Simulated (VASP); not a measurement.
A run of VASP 6.6.1 is set up as follows.

The input INCAR:

```
PREC = Accurate
ENCUT = 520
EDIFF = 1E-6
ISMEAR = 0
SIGMA = 0.05
LREAL = False
LASPH = True
NELM = 100
ALGO = Normal
ISIF = 2
LWAVE = False
LCHARG = True
GGA = PS
LELF = True
LVHAR = True
NBANDS = 24
```

KPOINTS

```
regular mesh
0
Gamma
  4 4 2
```

File POSCAR:

```
RaS
1.0
    5.4163719475      0.0000000000      0.0000000000
   -2.7081859738      4.6907157029      0.0000000000
    0.0000000000      0.0000000000     14.4088182529
Ra S
2 2
Direct
    0.3333333333      0.6666666667      0.2500000000
    0.6666666667      0.3333333333      0.7500000000
    0.3333333333      0.6666666667      0.7500000000
    0.6666666667      0.3333333333      0.2500000000
```

Potentials or basis: VASP PAW PBE potentials, release 64 (Ra_sv, S).

Launch:

```console
$ cat potpaw_PBE.64/Ra_sv/POTCAR potpaw_PBE.64/S/POTCAR > POTCAR
$ mpirun -np 1 vasp_std > vasp.out
```

(1) Predict the band gap on the k mesh.

(2) Predict the pressure.

Answers

(1) 1.88 eV (least direct gap 1.94 eV).

(2) -1.4 GPa.

Caveat: the PAW data sets were made with another functional, which shifts forces and pressure a little; spin-orbit coupling is left out, which moves the levels of the heavy elements.

The PBEsol single point behind this (4 atoms in its input) took 70 s of wall time on one MPI rank of AMD EPYC 9R45 (Zen 5). The host was shared, so the time is rough.
